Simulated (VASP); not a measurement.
## BaCdCl4: single point with PBE

Crystal: BaCdCl4.

```
CELL_PARAMETERS angstrom
4.73356 -5.05892 0.00000
4.73356 5.05892 0.00000
0.00000 0.00000 5.18538
ATOMIC_POSITIONS crystal
Ba 0.00000 0.00000 0.00000
Cd 0.50000 0.50000 0.00000
Cl 0.27803 0.72197 0.00000
Cl 0.72197 0.27803 0.00000
Cl 0.00000 0.50000 0.50000
Cl 0.50000 0.00000 0.50000
```

The cell was generated, and may not be a known phase.

* Program: VASP 6.6.1
* Task: single point
* Functional: PBE
* Potentials or basis: VASP PAW PBE potentials, release 64 (Ba_sv, Cd, Cl)
* Cutoff: 500 eV
* k mesh: 3 × 3 × 2
* Occupations: gaussian, width 0.15 eV
* Spin: no spin polarisation

```json
{
  "Pressure": "0.4 GPa",
  "Largest force": "0.025 eV/Å",
  "Band gap on the k mesh": "1.19 eV (least direct gap 1.23 eV)"
}
```

Forces in eV/Å, atoms in the order of the input:
```
Ba   0.000  0.000  0.000
Cd   0.000  0.000  0.000
Cl   0.000 -0.025  0.000
Cl   0.000  0.025  0.000
Cl   0.000  0.000  0.000
Cl   0.000  0.000  0.000
```

Stress tensor (GPa, compression positive):
```
 0.56  0.00  0.00
 0.00  0.76  0.00
 0.00  0.00 -0.09
```

Levels at points of the mesh, in eV from the valence-band top:
```csv
k point,band 21,band 22,band 23,band 24,band 25,band 26,band 27,band 28,band 29,band 30
"(0.00, 0.00, 0.00)",-0.66,-0.43,-0.41,-0.10,-0.04,1.19,2.13,3.24,3.63,3.67
"(0.00, 0.00, 0.50)",-0.72,-0.60,-0.28,-0.02,0.00,1.71,3.35,3.43,3.55,3.63
```

Run time: 86 s on 1 thread of Intel Xeon 8481C, with other jobs on the host, peak memory 0.36 GiB.

Caveat: the k points lie up to 0.61 Å⁻¹ apart; spin-orbit coupling is left out, which moves the levels of the heavy elements. A k mesh can miss the band edges.
